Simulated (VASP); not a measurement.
## MnO3: single point with PBE

Crystal: MnO3.

```
Mn O
1.0
    -1.81831    1.81831    2.57493
     1.81831   -1.81831    2.57493
     1.81831    1.81831   -2.57493
Mn O
1 3
Direct
  0.00000 0.00000 0.00000
  0.50000 0.50000 0.00000
  0.25000 0.75000 0.50000
  0.75000 0.25000 0.50000
```

```
Program             : VASP 6.6.1
Task                : single point
Functional          : PBE
Potentials or basis : VASP PAW PBE potentials, release 64 (Mn_pv, O)
Cutoff              : 520 eV
k mesh              : 20 × 20 × 20
Occupations         : gaussian, width 0.1 eV
Spin                : collinear spin, ferrimagnetic start
Starting moments    : [4.01, -0.83, -1.16, -1.16] μB
```

```yaml
Pressure: 0.3 GPa
Band_gap_on_the_k_mesh: zero (filled and empty bands overlap)
Net_moment: 1.00 μB per cell
Site_moments: Mn +3.61; O -1.20, -0.60 (each value once) μB
Valence_electrons_inside_the_program's_atomic_spheres: Mn 11.16; O 4.72, 4.84 (each value once)
```

Levels at points of the mesh, in eV from the Fermi level:
Spin up:
```csv
k point,band 14,band 15,band 16,band 17,band 18,band 19
"(0.00, 0.00, 0.00)",-2.57,0.28,0.28,0.28,0.53,0.53
"(0.50, 0.00, 0.00)",-1.86,-1.73,-0.62,-0.62,1.19,1.91
"(0.50, 0.50, 0.00)",-1.79,-0.87,-0.08,0.75,0.76,1.33
"(0.50, 0.50, 0.50)",-1.80,-0.86,-0.09,0.76,0.76,1.32
```
Spin down:
| k point | band 11 | band 12 | band 13 | band 14 | band 15 | band 16 | band 17 | band 18 | band 19 | band 20 |
| --- | --- | --- | --- | --- | --- | --- | --- | --- | --- | --- |
| (0.00, 0.00, 0.00) | -4.30 | -4.30 | -1.12 | -1.12 | -1.12 | 1.13 | 1.13 | 2.83 | 2.83 | 2.83 |
| (0.50, 0.00, 0.00) | -3.43 | -2.82 | -1.68 | -1.67 | -1.00 | 1.58 | 1.98 | 1.98 | 2.73 | 2.73 |
| (0.50, 0.50, 0.00) | -2.41 | -2.39 | -1.29 | -0.75 | -0.74 | 1.46 | 1.49 | 1.64 | 2.19 | 2.20 |
| (0.50, 0.50, 0.50) | -2.40 | -2.40 | -1.30 | -0.75 | -0.75 | 1.46 | 1.49 | 1.64 | 2.19 | 2.19 |

It took 6.8 min on 4 MPI ranks on Intel(R) Xeon(R) 6975P-C (Granite Rapids), with other jobs on the host, peak memory 0.86 GiB a rank.

Caveat: a cell with one magnetic atom can't hold antiferromagnetic order, which such compounds often take; semilocal functionals often make such compounds metallic where correlation or magnetic order opens a gap, which also shifts bond lengths. With open d or f shells a metallic result of PBE can be an artefact of self-interaction; +U or a hybrid may open a gap.
